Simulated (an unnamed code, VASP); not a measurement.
One calculation of Ta, two programs

```
Ta
1.0
     2.93332    0.00000    0.00000
    -1.46666    2.54033    0.00000
     0.00000    0.00000    4.75199
Ta
2
Direct
  0.33333 0.66667 0.25000
  0.66667 0.33333 0.75000
```

Alike in both runs: task relaxation of cell and atoms; functional PBEsol; k mesh 17 × 17 × 9; occupations fermi-dirac, width 0.05 eV; no spin polarisation.

|  | VASP | unnamed code |
| --- | --- | --- |
| version | VASP 6.6.1 | unnamed code |
| potentials or method | VASP PAW PBE potentials, release 64 (Ta_pv) | PAW with the unnamed code's default frozen-core files, scalar-relativistic |
| plane-wave cutoff (eV) | 600 | 420 |
| valence electrons in the cell | 22 | 26 |

```tsv
	VASP	unnamed code	unnamed code less VASP
relaxed volume (Å³/atom)	18.13	18.12	-0.015
relaxed length of the cell vector where the two differ most in proportion (Å)	2.869	2.868	-0.0008
```

VASP's potentials were made for PBE, not for PBEsol. VASP's potentials hold 22 valence electrons a cell and the unnamed code's 26, so a difference there can come from the potentials and not from the codes.

Neither program's run includes spin-orbit coupling.

Time and hardware:

- unnamed code: 9.8 s of wall time on 2 threads of an Intel Xeon 6975P-C (Granite Rapids), started by `dft run input.yaml --threads 2 --pin off --max-ram 4096MiB --backend cpu --events-out ev --progress --plain --runs-dir out`.

Each time is that of a single run on a host shared with other jobs, which can slow it. The unnamed code's time covers its whole relaxation, of 8 steps. The unnamed code was a development build.
